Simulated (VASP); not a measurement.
Wanted: the native input for a VASP 6.6.1 run.

```
Task                   : single point
Functional             : PBEsol
Potentials or basis    : VASP PAW PBE potentials, release 64 (Pt, Se)
Cutoff                 : 520 eV
k mesh                 : 6 × 6 × 2
Occupations            : fermi-dirac, width 0.05 eV
Spin                   : no spin polarisation
Dipole correction      : no
Further INCAR settings : ALGO = Normal; EDIFF = 1e-06; NBANDS = 56
```

The structure of PtSe2 lies in POSCAR:

```
PtSe2
1.0
    7.2550779410     -0.0446665497     -0.0018260400
   -1.8333427608      3.1754564497     -0.0006357347
    0.0026297698      0.0036501935     10.0767252440
Pt Se
4 8
Direct
    0.2474716184      0.5041436474      0.2490705553
    0.2515469107      0.5081507534      0.7490718210
    0.7474906153      0.5041570376      0.2490639900
    0.7515574165      0.5083061906      0.7490699130
    0.0827416516      0.8394218392      0.3952916951
    0.4162989029      0.1729707447      0.8952964371
    0.0827508744      0.8394361235      0.1028365354
    0.4162956578      0.1729565392      0.6028452402
    0.5827377054      0.8393477132      0.3952927225
    0.9162873628      0.1730421655      0.8953045076
    0.5827481943      0.8393504674      0.1028441255
    0.9162966209      0.1730673040      0.6028472178
```

The input as run:

INCAR

```
SYSTEM = PtSe2
PREC = Accurate
ENCUT = 520
EDIFF = 1E-6
ISMEAR = -1
SIGMA = 0.05
LREAL = .False.
LASPH = .True.
NELM = 80
ALGO = Normal
ISIF = 2
LWAVE = .False.
LCHARG = .False.
GGA = PS
NBANDS = 56
```

KPOINTS

```
Automatic mesh
0
Gamma
  6 6 2
  0 0 0
```

Potentials or basis: VASP PAW PBE potentials, release 64 (Pt, Se).

Run with:

```console
$ cat potpaw_PBE.64/Pt/POTCAR potpaw_PBE.64/Se/POTCAR > POTCAR
$ mpirun -np 1 vasp_std > vasp.out
```

It gave:

The pressure is 0.1 GPa. The largest force is 0.013 eV/Å. The band gap on the k mesh is zero (bands 44 and 45 overlap by 0.56 eV).

Caveat: the PAW data sets were made with another functional, which shifts forces and pressure a little; spin-orbit coupling is left out, which moves the levels of the heavy elements.

It took 11 min on 1 thread of Intel(R) Xeon(R) Platinum 8259CL CPU @ 2.50GHz (Skylake/Cascade Lake) (shared host), peak memory 0.58 GiB.
